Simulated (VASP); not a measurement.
Wanted: the native input for a VASP 6.6.1 run.

| Item | Value |
| --- | --- |
| Task | single point |
| Functional | PBE |
| Potentials or basis | VASP PAW PBE potentials, release 64 (F) |
| Cutoff | 520 eV |
| k mesh | 38 × 38 × 38 |
| Occupations | fermi-dirac, width 0.0612256 eV |
| Spin | no spin polarisation |
| Dipole correction | no |
| Further INCAR settings | ALGO = Normal; EDIFF = 1e-06; NBANDS = 14 |

The structure of F lies in POSCAR:

```
F
1.0
    0.0000000000      2.4222445997      2.4222445997
    2.4222445997      0.0000000000      2.4222445997
    2.4222445997      2.4222445997      0.0000000000
F
2
Direct
    0.0000000000      0.0000000000      0.0000000000
    0.2500000000      0.2500000000      0.2500000000
```

These files were run (other wordings do the same):

INCAR

```
SYSTEM = F
ALGO     = Normal         ! electronic algorithm
EDIFF    = 1E-6           ! SCF threshold, eV
ENCUT    = 520            ! plane-wave cutoff, eV
GGA      = PE             ! functional
ISIF     = 2              ! what is computed and relaxed
ISMEAR   = -1             ! smearing method
LASPH    = .True.         ! aspherical terms in the spheres
LCHARG   = .False.        ! write CHGCAR
LREAL    = .False.        ! projectors in reciprocal space
LWAVE    = .False.        ! write WAVECAR
NBANDS   = 14             ! bands
NELM     = 60             ! most SCF steps
PREC     = Accurate       ! precision mode
SIGMA    = 0.06122561905347299 ! smearing width, eV
```

KPOINTS

```
k-points
0
Gamma
  38 38 38
  0 0 0
```

Potentials or basis: VASP PAW PBE potentials, release 64 (F).

Command:

```bash
$ cat potpaw_PBE.64/F/POTCAR > POTCAR
$ mpirun -np 1 vasp_std > vasp.out
```

Results of the run:

| Property | Result |
| --- | --- |
| Pressure | 0.3 GPa |
| Band gap on the k mesh | zero (bands 7 and 8 overlap by 0.99 eV) |

Caveat: the nearest neighbours stand farther apart than a usual bond.

It took 3.1 min on 1 thread of Intel(R) Xeon(R) 6975P-C (Granite Rapids), on a shared host, peak memory 0.49 GiB.
